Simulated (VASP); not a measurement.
Sb5O:

```xyz
6
Lattice="0.0000 4.2042 4.2042 4.2042 0.0000 4.2042 4.2042 4.2042 0.0000" Properties=species:S:1:pos:R:3 pbc="T T T"
Sb    2.1021    2.1021    2.1021
Sb    5.2552    3.1531    3.1531
Sb    5.2552    5.2552    5.2552
Sb    3.1531    5.2552    3.1531
Sb    3.1531    3.1531    5.2552
O     0.0000    0.0000    0.0000
```

The cell was generated, and may not be a known phase.

```yaml
Program: VASP 6.6.1
Task: relaxation of cell and atoms
Functional: PBE
Potentials_or_basis: VASP PAW PBE potentials, release 64 (Sb, O)
Cutoff: 600 eV
k_mesh: 4 × 4 × 4
Occupations: gaussian, width 0.1 eV
Spin: no spin polarisation
```

At the start: pressure 4.7 GPa; volume 24.77 Å³/atom.

Q: Where does the relaxation end?

A: Over 5 steps the energy falls by 29.1 meV/atom and the volume is 26.65 Å³/atom (+7.6 %); space group F-43m (No. 216, to 0.1 Å) before and after.

The path:
```csv
step,energy change (eV),largest force (eV/Å),pressure (GPa),volume (Å³)
1,0.0000,0.3594,4.68,148.62
2,-0.1490,0.1806,-1.42,164.75
3,-0.1673,0.1816,-0.11,160.36
4,-0.1722,0.1025,0.00,160.14
5,-0.1743,0.0078,0.19,159.87
```

Final structure:
```
Sb O
1.0
     0.00000    4.30772    4.30772
     4.30772    0.00000    4.30772
     4.30772    4.30772    0.00000
Sb O
5 1
Direct
  0.25000 0.25000 0.25000
  0.11856 0.62715 0.62715
  0.62715 0.62715 0.62715
  0.62715 0.11856 0.62715
  0.62715 0.62715 0.11856
  0.00000 0.00000 0.00000
```

Caveat: an odd number of electrons without spin polarisation forces a metal; a magnetic or distorted state may lie lower.

Run time: the PBE cell relaxation behind this (6 atoms in its input) needed 2.4 min on one MPI rank of Intel Xeon 8481C. Launch command: `mpirun -np 1 vasp_std > vasp.out`. The host was shared with other jobs.
